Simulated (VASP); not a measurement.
Wanted: the native input for a VASP 6.6.1 run.

| Quantity | Value |
| --- | --- |
| Task | single point |
| Functional | PBE |
| Potentials or basis | VASP PAW PBE potentials, release 64 (Na_pv, H) |
| Cutoff | 500 eV |
| k mesh | 8 × 8 × 8, shifted |
| Occupations | gaussian, width 0.02 eV |
| Spin | no spin polarisation |
| Dipole correction | no |
| Further INCAR settings | ALGO = Normal; EDIFF = 1e-06; NBANDS = 11; ISYM = 0 |

The structure of NaH lies in POSCAR:

```
NaH
1.0
    0.0000000000      2.3403595665      2.3403595665
    2.3403595665      0.0000000000      2.3403595665
    2.3403595665      2.3403595665      0.0000000000
Na H
1 1
Direct
    0.0000000000      0.0000000000      0.0000000000
    0.5000000000      0.5000000000      0.5000000000
```

One way to write it, as run:

INCAR

```
PREC = Accurate ; ENCUT = 500
EDIFF = 1E-6 ; ISMEAR = 0
SIGMA = 0.02 ; LREAL = False
LASPH = True ; NELM = 120
ALGO = Normal ; ISIF = 2
LWAVE = False ; LCHARG = False
GGA = PE ; NBANDS = 11
ISYM = 0 ; GGA_COMPAT = False
```

KPOINTS

```
Automatic mesh
0
Gamma
  8 8 8
  0.5 0.5 0.5
```

Potentials or basis: VASP PAW PBE potentials, release 64 (Na_pv, H).

Command:

```sh
$ cat potpaw_PBE.64/Na_pv/POTCAR potpaw_PBE.64/H/POTCAR > POTCAR
$ mpirun -np 1 vasp_std > vasp.out
```

It gave:

```json
{
  "Pressure": "2.6 GPa",
  "Band gap on the k mesh": "4.09 eV (least direct gap 4.92 eV)"
}
```

Caveat: a shifted mesh leaves out Γ, where band edges can lie.

It took 2.2 min on 1 thread of AMD EPYC 7R13 Processor (Zen 3), on a shared host, peak memory 0.31 GiB.
